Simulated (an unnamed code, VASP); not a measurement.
## Li2B3: VASP beside the unnamed code

```
Li B
1.0
     3.58273    0.00000    0.00000
    -1.79136    3.10273    0.00000
     0.00000    0.00000    4.07167
Li B
2 3
Cartesian
  0.0000 2.0685 0.0000
  1.7914 1.0342 0.0000
  1.7914 0.0000 2.0358
  -0.8957 1.5514 2.0358
  0.8957 1.5514 2.0358
```

Alike in both runs: functional PBE; k mesh 5 × 5 × 4; occupations gaussian, width 0.2 eV; no spin polarisation.

The unnamed code relaxed the structure, and its values are those at the end. VASP's run is a single point on that final structure, the one shown.

```csv
,VASP,unnamed code
version,VASP 6.6.1,unnamed code
potentials or method,"VASP PAW PBE potentials, release 64 (Li_sv, B)","scalar-relativistic, plane waves, PAW"
plane-wave cutoff (eV),750,420
valence electrons in the cell,15,15
```

```csv
,VASP,unnamed code,unnamed code less VASP
gap on the k mesh at the Fermi level (eV),none,none,-
pressure (GPa),0.0,0.0,+0.09
```

A gap of «none» marks a metal or a gap that the smearing closes.

The k mesh is coarse, so the values compare programs but aren't converged.

Time and hardware:

|  | VASP | unnamed code |
| --- | --- | --- |
| wall time | not given | 2.2 s |
| run on | 1 core | 1 thread |
| processor | AMD EPYC 7R13 | Arm Neoverse V1 |
| launch command | `mpirun -np 1 vasp_std > vasp.out` | `dft run input.yaml --threads 1 --pin off --max-ram 2560MiB --backend cpu --events-out ev --progress --plain --runs-dir out` |

Each run was timed once on a shared host, so it is rough. The unnamed code's time covers its whole relaxation, of 3 steps. The unnamed code was a development build. These times show the scale of the cost.
